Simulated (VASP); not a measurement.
# CdF2 (Fm-3m) in VASP: further runs

Runs on CdF2. Level: PBEsol. Tasks: relaxation of cell and atoms.

All numbers are computed with VASP 6.6.1; they aren't measurements. Logs are shortened: lines on timing, memory, paths and dates and some standing lists are left out, and cuts for length are marked.

### 1 The cell of the first run

It takes space group Fm-3m (No. 225, cubic). Conventional cell: a = 5.388 Å, b = 5.388 Å, c = 5.388 Å, α = 90.00°, β = 90.00°, γ = 90.00°. Within 3.1 Å of Cd (site symmetry m-3m) lie 8 F at 2.33 Å. F (site symmetry -43m) has 4 Cd at 2.33 Å and 6 F at 2.69 Å within 3.1 Å.

### 2 Relaxation of cell and atoms, PBEsol, target pressure 5 GPa, at which the enthalpy is minimised

Contents of INCAR:

```
ALGO     = Normal         # electronic algorithm
EDIFF    = 1E-6           # SCF threshold, eV
EDIFFG   = -0.02          # ionic threshold
ENCUT    = 600            # plane-wave cutoff, eV
GGA      = PS             # functional
IBRION   = 2              # ionic algorithm
ISIF     = 3              # what is computed and relaxed
ISMEAR   = -1             # smearing method
LASPH    = True           # aspherical terms in the spheres
LCHARG   = False          # write CHGCAR
LREAL    = False          # projectors in reciprocal space
LWAVE    = False          # write WAVECAR
NELM     = 60             # most SCF steps
NSW      = 80             # ionic steps
PREC     = Accurate       # precision mode
PSTRESS  = 50.0         
SIGMA    = 0.05           # smearing width, eV
```

Contents of KPOINTS:

```
k-points
0
Gamma
  9 9 9
```

Contents of POSCAR:

```
CdF2
1.0
    0.0000000000      2.6940000000      2.6940000000
    2.6940000000      0.0000000000      2.6940000000
    2.6940000000      2.6940000000      0.0000000000
Cd F
1 2
Direct
    0.0000000000      0.0000000000      0.0000000000
    0.7500000000      0.7500000000      0.7500000000
    0.2500000000      0.2500000000      0.2500000000
```

Potentials or basis: VASP PAW PBE potentials, release 64 (Cd, F).

The run is started by

```
$ cat potpaw_PBE.64/Cd/POTCAR potpaw_PBE.64/F/POTCAR > POTCAR
$ mpirun -np 1 vasp_std > vasp.out
```

OUTCAR:

```text
EDIFF = 1E-6
   EDIFFG = -0.02
   ENCUT = 600
   GGA = PS
   IBRION = 2
   ISIF = 3
   ISMEAR = -1
   LASPH = True
   LREAL = False
   NELM = 60
   NSW = 80
   PREC = Accurate
   PSTRESS = 50.0

 ion  position               nearest neighbor table
   1  0.000  0.000  0.000-   2 2.33   2 2.33   2 2.33   2 2.33   3 2.33   3 2.33   3 2.33   3 2.33

   2  0.750  0.750  0.750-   1 2.33   1 2.33   1 2.33   1 2.33
   3  0.250  0.250  0.250-   1 2.33   1 2.33   1 2.33   1 2.33

  LATTYP: Found a face centered cubic cell.
 ALAT       =     5.3880000000

  Lattice vectors:

 A1 = (   0.0000000000,   2.6940000000,   2.6940000000)
 A2 = (   2.6940000000,   0.0000000000,   2.6940000000)
 A3 = (   2.6940000000,   2.6940000000,   0.0000000000)

Analysis of symmetry for initial positions (statically):
=====================================================================
 Subroutine PRICEL returns:
 Original cell was already a primitive cell.

 Routine SETGRP: Setting up the symmetry group for a
 face centered cubic supercell.

 Subroutine GETGRP returns: Found 48 space group operations
 (whereof 48 operations were pure point group operations)
 out of a pool of 48 trial point group operations.

The static configuration has the point symmetry O_h .

Analysis of symmetry for dynamics (positions and initial velocities):
=====================================================================
 Subroutine PRICEL returns:
 Original cell was already a primitive cell.

 Routine SETGRP: Setting up the symmetry group for a
 face centered cubic supercell.

 Subroutine GETGRP returns: Found 48 space group operations
 (whereof 48 operations were pure point group operations)
 out of a pool of 48 trial point group operations.

The dynamic configuration has the point symmetry O_h .

 Subroutine INISYM returns: Found 48 space group operations
 (whereof 48 operations are pure point group operations),
 and found     1 'primitive' translations

----------------------------------------------------------------------------------------

                                     Primitive cell

  volume of cell :      39.1041

  direct lattice vectors                    reciprocal lattice vectors
     0.000000000  2.694000000  2.694000000    -0.185597624  0.185597624  0.185597624
     2.694000000  0.000000000  2.694000000     0.185597624 -0.185597624  0.185597624
     2.694000000  2.694000000  0.000000000     0.185597624  0.185597624 -0.185597624

  length of vectors
     3.809891337  3.809891337  3.809891337     0.321464515  0.321464515  0.321464515

  position of ions in fractional coordinates (direct lattice)
     0.000000000  0.000000000  0.000000000
     0.750000000  0.750000000  0.750000000
     0.250000000  0.250000000  0.250000000

  ion indices of the primitive-cell ions
   primitive index   ion index
                 1           1
                 2           2
                 3           3

----------------------------------------------------------------------------------------

 KPOINTS: k-points

Automatic generation of k-mesh.
 Grid dimensions read from file:
 generate k-points for:    9    9    9

 Generating k-lattice:

  Cartesian coordinates                     Fractional coordinates (reciprocal lattice)
    -0.020621958  0.020621958  0.020621958     0.111111111  0.000000000  0.000000000
     0.020621958 -0.020621958  0.020621958     0.000000000  0.111111111  0.000000000
     0.020621958  0.020621958 -0.020621958     0.000000000  0.000000000  0.111111111

  Length of vectors
     0.035718279  0.035718279  0.035718279

  Shift w.r.t. Gamma in fractional coordinates (k-lattice)
     0.000000000  0.000000000  0.000000000

 Subroutine IBZKPT returns following result:
 ===========================================

 Found     35 irreducible k-points:

 Following reciprocal coordinates:
            Coordinates               Weight
  0.000000  0.000000  0.000000      1.000000
  0.111111  0.000000  0.000000      8.000000
  0.222222  0.000000  0.000000      8.000000
  0.333333  0.000000  0.000000      8.000000
  0.444444  0.000000  0.000000      8.000000
  0.111111  0.111111  0.000000      6.000000
[... 16 lines left out ...]
 -0.333333  0.333333  0.000000     12.000000
  0.444444  0.444444  0.000000      6.000000
 [... further k-points ...]
   k-points           NKPTS =     35   k-points in BZ     NKDIM =     35   number of bands    NBANDS=     17
   number of dos      NEDOS =    301   number of ions     NIONS =      3
   total plane-waves  NPLWV =  27000
   dimension x,y,z NGX =    30 NGY =   30 NGZ =   30
   dimension x,y,z NGXF=    60 NGYF=   60 NGZF=   60
   ions per type =               1   2
   NGX,Y,Z   is equivalent  to a cutoff of  13.09, 13.09, 13.09 a.u.
   NGXF,Y,Z  is equivalent  to a cutoff of  26.18, 26.18, 26.18 a.u.
 SYSTEM =  unknown system
   PREC   = accura    normal or accurate (medium, high low for compatibility)
   ISTART =      0    job   : 0-new  1-cont  2-samecut
   ICHARG =      2    charge: 1-file 2-atom 10-const
   ISPIN  =      1    spin polarized calculation?
   LNONCOLLINEAR =      F non collinear calculations
   LSORBIT =      F    spin-orbit coupling
   LASPH  =      T    aspherical Exc in radial PAW
   ENCUT  =  600.0 eV  44.10 Ry    6.64 a.u.   7.61  7.61  7.61*2*pi/ulx,y,z
   NELM   =     60;   NELMIN=  2; NELMDL= -5     # of ELM steps
   EDIFF  = 0.1E-05   stopping-criterion for ELM
   LREAL  =      F    real-space projection
   EDIFFG = -.2E-01   stopping-criterion for IOM
   NSW    =     80    number of steps for IOM
   IBRION =      2    ionic relax: 0-MD 1-quasi-New 2-CG
   NFREE  =      1    steps in history (QN), initial steepest desc. (CG)
   ISIF   =      3    stress and relaxation
   ISYM   =      2    0-nonsym 1-usesym 2-fastsym
   POTIM  = 0.5000    time-step for ionic-motion
   TEBEG  =    0.0;   TEEND  =   0.0 temperature during run
   PSTRESS=   50.0 pullay stress
   NELECT =      26.0000    total number of electrons
   NUPDOWN=      -1.0000    fix difference up-down
   EMIN   =  10.00;   EMAX   =-10.00  energy-range for DOS
   EFERMI =   0.00;   METHOD = LEGACY
   ISMEAR =    -1;   SIGMA  =   0.05  broadening in eV -4-tet -1-fermi 0-gaus
   EFERMI_NEDOS =   21; number of points for ismear=-14 and -15
   IALGO  =     38    algorithm
   IMIX   =      4    mixing-type and parameters
     AMIX     =   0.40;   BMIX     =  1.00
     AMIX_MAG =   1.60;   BMIX_MAG =  1.00
  volume/ion in A,a.u.               =      13.03        87.96
  Fermi-wavevector in a.u.,A,eV,Ry     =   1.428867  2.700166 27.778468  2.041660
  Thomas-Fermi vector in A             =   2.548882
   LORBIT       =      0    0 simple, 1 ext, 2 COOP (PROOUT), +10 PAW based schemes
   GGA     = PS    functional components
   LHFCALC =     F    Hartree Fock is set to
   AEXX    =    0.0000 exact exchange contribution
   IVDW    =     0    specifies the selected vdW correction
   LEPSILON=     F    determine dielectric tensor
   LRPA    =     F    only Hartree local field effects (RPA)
 conjugate gradient relaxation of ions
 non-spin polarized calculation
  energy-cutoff  :      600.00
  volume of cell :       39.10
 maximum number of plane-waves:      1324
   NGX = 15   NGY = 15   NGZ = 15

--------------------------------------- Ionic step        1  -------------------------------------------

 number of electron      25.9999977 magnetization

 Free energy of the ion-electron system (eV)
  ---------------------------------------------------
  ext. energy  EPLUGINS =         0.00000000
  ---------------------------------------------------
  free energy    TOTEN  =       -11.59689357 eV

  energy without entropy =      -11.59689357  energy(sigma->0) =      -11.59689357

------------------------ aborting loop because EDIFF is reached ----------------------------------------

  FORCE on cell =-STRESS in cart. coord.  units (eV):
  Direction    XX          YY          ZZ          XY          YZ          ZX
  --------------------------------------------------------------------------------------
  -------------------------------------------------------------------------------------
  Total        0.0984378      0.0984378      0.0984378      0.0000000      0.0000000      0.0000000
  in kB        4.0331978      4.0331978      4.0331978      0.0000000      0.0000000      0.0000000
  external PRESSURE =     -45.9668022 kB  Pullay stress =      50.0000000 kB

 VOLUME and BASIS-vectors are now :
 -----------------------------------------------------------------------------
  energy-cutoff  :      600.00
  volume of cell :       39.10
      direct lattice vectors                 reciprocal lattice vectors
     0.000000000  2.694000000  2.694000000    -0.185597624  0.185597624  0.185597624
     2.694000000  0.000000000  2.694000000     0.185597624 -0.185597624  0.185597624
     2.694000000  2.694000000  0.000000000     0.185597624  0.185597624 -0.185597624
[... 9 lines left out ...]
  FREE ENERGIE OF THE ION-ELECTRON SYSTEM (eV)
  ---------------------------------------------------
  free  energy   TOTEN  =       -11.5968935689 eV

  energy  without entropy=      -11.5968935688  energy(sigma->0) =      -11.59689357

  enthalpy is  TOTEN    =       -10.3765497893 eV   P V=        1.2203437795

--------------------------------------- Ionic step        2  -------------------------------------------

 number of electron      26.0000016 magnetization

 E-fermi :   0.1290     XC(G=0): -11.0161

 val. band max:       -1.0424779327   @ k =  -0.3333   0.4444   0.2222
 cond. band min:       2.0776765244   @ k =   0.0000   0.0000   0.0000
 fundamental gap:      3.1201544571
 Fermi energy:         0.1290373027

 k-point     1 :       0.0000    0.0000    0.0000
  band No.  band energies     occupation
      1     -22.0592      2.00000
      2     -20.7566      2.00000
      3      -6.8497      2.00000
      4      -6.8497      2.00000
      5      -6.8497      2.00000
      6      -5.3390      2.00000
[... 9 lines left out ...]
     16      11.7316      0.00000
     17      11.7316      0.00000
[... 490 lines left out ...]
  FREE ENERGIE OF THE ION-ELECTRON SYSTEM (eV)
  ---------------------------------------------------
  free  energy   TOTEN  =       -11.5496277972 eV

  energy  without entropy=      -11.5496277971  energy(sigma->0) =      -11.54962780

  enthalpy is  TOTEN    =       -10.3941491179 eV   P V=        1.1554786792

--------------------------------------- Ionic step        3  -------------------------------------------

 number of electron      26.0000001 magnetization

 Free energy of the ion-electron system (eV)
  ---------------------------------------------------
  ext. energy  EPLUGINS =         0.00000000
  ---------------------------------------------------
  free energy    TOTEN  =       -11.57306958 eV

  energy without entropy =      -11.57306958  energy(sigma->0) =      -11.57306958

 E-fermi :  -0.0601     XC(G=0): -10.9229

 val. band max:       -1.1767949184   @ k =  -0.3333   0.4444   0.2222
 cond. band min:       1.8870860197   @ k =   0.0000   0.0000   0.0000
 fundamental gap:      3.0638809381
 Fermi energy:        -0.0601329007

 k-point     1 :       0.0000    0.0000    0.0000
  band No.  band energies     occupation
      1     -22.0907      2.00000
      2     -20.8401      2.00000
      3      -6.9151      2.00000
      4      -6.9151      2.00000
      5      -6.9151      2.00000
      6      -5.4850      2.00000
[... 9 lines left out ...]
     16      11.5263      0.00000
     17      11.5263      0.00000
[... 482 lines left out ...]
 POSITION                                       TOTAL-FORCE (eV/Angst)
 -----------------------------------------------------------------------------------
      0.00000      0.00000      0.00000         0.000000      0.000000      0.000000
      3.98986      3.98986      3.98986        -0.000000     -0.000000     -0.000000
      1.32995      1.32995      1.32995         0.000000      0.000000      0.000000
 -----------------------------------------------------------------------------------
    total drift:                                0.000000     -0.000000      0.000000

  FREE ENERGIE OF THE ION-ELECTRON SYSTEM (eV)
  ---------------------------------------------------
  free  energy   TOTEN  =       -11.5730695762 eV

  energy  without entropy=      -11.5730695762  energy(sigma->0) =      -11.57306958

  enthalpy is  TOTEN    =       -10.3984727466 eV   P V=        1.1745968296

 reached required accuracy - stopping structural energy minimisation
```

It took 53 s on 1 thread of Intel Xeon Platinum 8488C (Sapphire Rapids), shared host; peak memory 0.19 GiB.

What came out:

```yaml
Free_energy: -11.5731 eV
Relaxed_volume: 12.55 Å³/atom
Relaxed_cell: a = 3.762 Å, b = 3.762 Å, c = 3.762 Å, α = 60.00°, β = 60.00°, γ = 60.00°
Space_group_after_relaxing_to_0.1_Å: Fm-3m (No. 225)
Energy_change_on_relaxing_the_run_minimises_the_enthalpy: +7.9 meV/atom
Ionic_steps: 3
Pressure_after_relaxing: 5.0 GPa
Band_gap_on_the_k_mesh: 3.06 eV (least direct gap 3.47 eV)
```

The path:
| step | energy change (eV) | largest force (eV/Å) | pressure (GPa) | volume (Å³) |
| --- | --- | --- | --- | --- |
| 1 | 0.0000 | 0.0000 | 0.40 | 39.10 |
| 2 | 0.0473 | 0.0000 | 7.29 | 37.03 |
| 3 | 0.0238 | 0.0000 | 5.01 | 37.64 |

Final structure:
```
Cd F
1.0
     0.00000    2.65991    2.65991
     2.65991    0.00000    2.65991
     2.65991    2.65991    0.00000
Cd F
1 2
Direct
  0.00000 0.00000 0.00000
  0.75000 0.75000 0.75000
  0.25000 0.25000 0.25000
```

Caveat: the cell is relaxed towards a set pressure, so the run minimises the enthalpy, not the energy; the PAW data sets were made with another functional, which shifts forces and pressure a little; an odd mesh through Γ misses points on the zone boundary, where band edges can lie.

### 3 Relaxation of cell and atoms, PBEsol, target pressure 10 GPa, at which the enthalpy is minimised

INCAR, as its differences from that of step 2:

```diff
@@ -1,3 +1,3 @@
 ALGO     = Normal         # electronic algorithm
-EDIFF    = 1E-6           # SCF threshold, eV
+EDIFF    = 1E-7           # SCF threshold, eV
 EDIFFG   = -0.02          # ionic threshold
@@ -15,3 +15,3 @@
 PREC     = Accurate       # precision mode
-PSTRESS  = 50.0         
+PSTRESS  = 100.0        
 SIGMA    = 0.05           # smearing width, eV
```

KPOINTS is that of step 2.

POSCAR is that of step 2.

Potentials or basis: VASP PAW PBE potentials, release 64 (Cd, F).

The run is started by

```
$ cat potpaw_PBE.64/Cd/POTCAR potpaw_PBE.64/F/POTCAR > POTCAR
$ mpirun -np 1 vasp_std > vasp.out
```

OUTCAR:

```text
EDIFF = 1E-7
   EDIFFG = -0.02
   ENCUT = 600
   GGA = PS
   IBRION = 2
   ISIF = 3
   ISMEAR = -1
   LASPH = True
   LREAL = False
   NELM = 60
   NSW = 80
   PREC = Accurate
   PSTRESS = 100.0

 ion  position               nearest neighbor table
   1  0.000  0.000  0.000-   2 2.33   2 2.33   2 2.33   2 2.33   3 2.33   3 2.33   3 2.33   3 2.33

   2  0.750  0.750  0.750-   1 2.33   1 2.33   1 2.33   1 2.33
   3  0.250  0.250  0.250-   1 2.33   1 2.33   1 2.33   1 2.33

  LATTYP: Found a face centered cubic cell.
 ALAT       =     5.3880000000

  Lattice vectors:

 A1 = (   0.0000000000,   2.6940000000,   2.6940000000)
 A2 = (   2.6940000000,   0.0000000000,   2.6940000000)
 A3 = (   2.6940000000,   2.6940000000,   0.0000000000)

Analysis of symmetry for initial positions (statically):
=====================================================================
 Subroutine PRICEL returns:
 Original cell was already a primitive cell.

 Routine SETGRP: Setting up the symmetry group for a
 face centered cubic supercell.

 Subroutine GETGRP returns: Found 48 space group operations
 (whereof 48 operations were pure point group operations)
 out of a pool of 48 trial point group operations.

The static configuration has the point symmetry O_h .

Analysis of symmetry for dynamics (positions and initial velocities):
=====================================================================
 Subroutine PRICEL returns:
[... 142 lines left out ...]
 conjugate gradient relaxation of ions
 non-spin polarized calculation
  energy-cutoff  :      600.00
  volume of cell :       39.10
 maximum number of plane-waves:      1324
   NGX = 15   NGY = 15   NGZ = 15

--------------------------------------- Ionic step        1  -------------------------------------------

 number of electron      25.9999977 magnetization

 Free energy of the ion-electron system (eV)
  ---------------------------------------------------
  ext. energy  EPLUGINS =         0.00000000
  ---------------------------------------------------
  free energy    TOTEN  =       -11.59689356 eV

  energy without entropy =      -11.59689356  energy(sigma->0) =      -11.59689356

 E-fermi :  -0.3608     XC(G=0): -10.7077

 val. band max:       -1.4747997473   @ k =  -0.3333   0.4444   0.2222
 cond. band min:       1.4587001946   @ k =   0.0000   0.0000   0.0000
 fundamental gap:      2.9334999419
 Fermi energy:        -0.3608042002

 k-point     1 :       0.0000    0.0000    0.0000
  band No.  band energies     occupation
      1     -22.1629      2.00000
      2     -21.0268      2.00000
      3      -7.0736      2.00000
      4      -7.0736      2.00000
      5      -7.0736      2.00000
      6      -5.8213      2.00000
[... 548 lines left out ...]
--------------------------------------- Ionic step        3  -------------------------------------------

 number of electron      26.0000024 magnetization

 Free energy of the ion-electron system (eV)
  ---------------------------------------------------
  ext. energy  EPLUGINS =         0.00000000
  ---------------------------------------------------
  free energy    TOTEN  =       -11.51450213 eV

  energy without entropy =      -11.51450213  energy(sigma->0) =      -11.51450213

 E-fermi :   0.2049     XC(G=0): -11.1181

 val. band max:       -0.8923808695   @ k =  -0.3333   0.4444   0.2222
 cond. band min:       2.2891360533   @ k =   0.0000   0.0000   0.0000
 fundamental gap:      3.1815169228
 Fermi energy:         0.2048738596

 k-point     1 :       0.0000    0.0000    0.0000
  band No.  band energies     occupation
      1     -22.0250      2.00000
      2     -20.6639      2.00000
      3      -6.7800      2.00000
      4      -6.7800      2.00000
      5      -6.7800      2.00000
      6      -5.1785      2.00000
[... 505 lines left out ...]
  energy  without entropy=      -11.5145021251  energy(sigma->0) =      -11.51450213

  enthalpy is  TOTEN    =        -9.2443665993 eV   P V=        2.2701355258

 reached required accuracy - stopping structural energy minimisation
```

Run time: 66 s. Hardware: 1 thread of Intel Xeon Platinum 8488C (Sapphire Rapids), shared host; peak memory 0.18 GiB.

What came out:

```yaml
Free_energy: -11.5145 eV
Relaxed_volume: 12.12 Å³/atom
Relaxed_cell: a = 3.719 Å, b = 3.719 Å, c = 3.719 Å, α = 60.00°, β = 60.00°, γ = 60.00°
Space_group_after_relaxing_to_0.1_Å: Fm-3m (No. 225)
Energy_change_on_relaxing_the_run_minimises_the_enthalpy: +27.5 meV/atom
Ionic_steps: 3
Pressure_after_relaxing: 10.0 GPa
Band_gap_on_the_k_mesh: 3.18 eV (least direct gap 3.54 eV)
```

The path:
| step | energy change (eV) | largest force (eV/Å) | pressure (GPa) | volume (Å³) |
| --- | --- | --- | --- | --- |
| 1 | 0.0000 | 0.0000 | 0.37 | 39.10 |
| 2 | 0.2122 | 0.0000 | 17.42 | 34.84 |
| 3 | 0.0824 | 0.0000 | 9.97 | 36.37 |

Final structure:
```yaml
crystal:
  lattice:
    - [0.00000, 2.62973, 2.62973]
    - [2.62973, 0.00000, 2.62973]
    - [2.62973, 2.62973, 0.00000]
  atoms:
    - { symbol: Cd, position: [0.00000, 0.00000, 0.00000] }
    - { symbol: F, position: [0.75000, 0.75000, 0.75000] }
    - { symbol: F, position: [0.25000, 0.25000, 0.25000] }
```

Levels at points of the mesh, in eV from the valence-band top:
```
           k point  band 11  band 12  band 13  band 14  band 15  band 16
(0.00, 0.00, 0.00)    -0.36    -0.36    -0.36     3.18    12.85    12.85
```

Caveat: the cell is relaxed towards a set pressure, so the run minimises the enthalpy, not the energy; the PAW data sets were made with another functional, which shifts forces and pressure a little; an odd mesh through Γ misses points on the zone boundary, where band edges can lie.

(Continued in part 2 of 2.)
